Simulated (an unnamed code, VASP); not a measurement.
**ScPtC2N2 in VASP and in the unnamed code**

```
Sc Pt C N
1.0
     3.15940   -0.12756    0.26827
    -1.39723    2.88263   -0.06914
     0.67025   -1.12885    9.17079
Sc Pt C N
1 1 2 2
Direct
  0.00000 0.00000 0.00000
  0.50000 0.50000 0.50000
  0.61473 0.39074 0.16038
  0.38527 0.60926 0.83962
  0.57044 0.43349 0.29190
  0.42956 0.56651 0.70810
```

Alike in both runs: functional PBE; k mesh 6 × 6 × 2; occupations gaussian, width 0.1 eV; no spin polarisation.

The unnamed code relaxed the structure, and its values are those at the end. VASP's run is a single point on that final structure, the one shown.

|  | VASP | unnamed code |
| --- | --- | --- |
| version | VASP 6.6.1 | unnamed code |
| potentials or method | VASP PAW PBE potentials, release 64 (Sc_sv, Pt, C, N) | scalar-relativistic, plane waves, PAW |
| plane-wave cutoff (eV) | 520 | 420 |
| valence electrons in the cell | 39 | 47 |

```tsv
	VASP	unnamed code	unnamed code less VASP
gap on the k mesh at the Fermi level (eV)	none	none	-
pressure (GPa)	0.2	-0.2	-0.41
rms of the force components (eV/Å)	0.104	0.003	-0.1018
```

A gap of «none» marks a metal or a gap that the smearing closes. VASP's potentials hold 39 valence electrons a cell and the unnamed code's 47, so a difference there can come from the potentials and not from the codes.

The k mesh is coarse, so the values compare programs but aren't converged. Neither program's run includes spin-orbit coupling. Noted on VASP's run: the standard files for N, O and F lose accuracy on very short bonds.

Cost of the runs:

- unnamed code: 115 s of wall time on 1 thread of an Arm Neoverse V1, started by `dft run input.yaml --threads 1 --pin off --max-ram 2560MiB --backend cpu --events-out ev --progress --plain --runs-dir out`.

Each run was timed once on a host shared with other jobs, which can slow it. The unnamed code's time covers its whole relaxation, of 14 steps. The unnamed code was a development build. These times show the scale of the cost.
